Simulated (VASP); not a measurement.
Set up this calculation in VASP 6.6.1, as the native input.

```yaml
Task: single point
Functional: PBE
Potentials_or_basis: VASP PAW PBE potentials, release 64 (In_d, P)
Cutoff: 500 eV
k_mesh: 8 × 6 × 8
Occupations: gaussian, width 0.02 eV
Spin: no spin polarisation
Dipole_correction: no
Further_INCAR_settings: ALGO = Normal; EDIFF = 1e-06; NBANDS = 26
```

The structure of InP (hm.eA) lies in POSCAR:

```
InP
1.0
    4.1340644896      0.0000000000      0.0000000000
    0.0000000000      5.8464501267      0.0000000000
    0.0000000000      0.0000000000      4.2796555735
In P
2 2
Direct
    0.0000000000      0.0000000000      0.0000000000
    0.5000000000      0.5000000000      0.4999929000
    0.5000000000      0.2500000000      0.0000000000
    1.0000000000      0.7500000000      0.4999929000
```

The input as run:

INCAR

```
SYSTEM = InP
PREC = Accurate ; ENCUT = 500
EDIFF = 1E-6 ; ISMEAR = 0
SIGMA = 0.02 ; LREAL = .FALSE.
LASPH = .TRUE. ; NELM = 120
ALGO = Normal ; ISIF = 2
LWAVE = .FALSE. ; LCHARG = .FALSE.
GGA = PE ; NBANDS = 26
GGA_COMPAT = .FALSE.
```

KPOINTS

```
regular mesh
0
G
  8 6 8
  0 0 0
```

Potentials or basis: VASP PAW PBE potentials, release 64 (In_d, P).

Launch:

```bash
$ cat potpaw_PBE.64/In_d/POTCAR potpaw_PBE.64/P/POTCAR > POTCAR
$ mpirun -np 1 vasp_std > vasp.out
```

It gave:

* Pressure: 1.5 GPa
* Largest force: 0.263 eV/Å
* Band gap on the k mesh: 0.52 eV

Caveat: spin-orbit coupling is left out, which moves the levels of the heavy elements.

Run time: 6.9 min on 1 thread of AMD EPYC 7R13, with other jobs on the host, peak memory 0.31 GiB.
